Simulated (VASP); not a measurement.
AlP, 2 atoms in the cell. Symmetry: F-43m, No. 216, cubic system. The conventional cell has a = 5.479 Å, b = 5.479 Å, c = 5.479 Å, α = 90.00°, β = 90.00°, γ = 90.00°. Al (site symmetry -43m) has 4 P at 2.37 Å within 3.1 Å. P (site symmetry -43m) has 4 Al at 2.37 Å within 3.1 Å. 

- Program: VASP 6.6.1
- Task: G0W0 quasiparticle levels
- Functional: PBE
- Potentials or basis: VASP PAW PBE potentials, release 64 (Al_GW, P_GW)
- Cutoff: 500 eV
- k mesh: 4 × 4 × 4
- Occupations: gaussian, width 0.01 eV
- Spin: no spin polarisation
- Dipole correction: no
- GW scheme: G0W0
- GW iterations: 1
- Cutoff of the response function: 60
- Frequency points: 48
- Empty bands: 54
- Further INCAR settings: ALGO = EVGW0; EDIFF = 1e-08; NBANDS = 58

Potentials or basis: VASP PAW PBE potentials, release 64 (Al_GW, P_GW).

The run is started by

```sh
$ cat potpaw_PBE.64/Al_GW/POTCAR potpaw_PBE.64/P_GW/POTCAR > POTCAR
$ cp INCAR.step1 INCAR
$ mpirun -np 1 vasp_std > vasp.out
$ cp INCAR.step2 INCAR
$ mpirun -np 1 vasp_std > vasp.out
$ cp INCAR.step3 INCAR
$ mpirun -np 1 vasp_std > vasp.out
```

Hardware: 1 thread of Intel(R) Xeon(R) Platinum 8375C CPU @ 2.90GHz (Ice Lake), on a shared host.

Question: How long does it take, and how much memory?

Answer: Wall time 48 s on 1 thread of Intel(R) Xeon(R) Platinum 8375C CPU @ 2.90GHz (Ice Lake) (shared host), peak memory 0.38 GiB. Counts: k points 8.
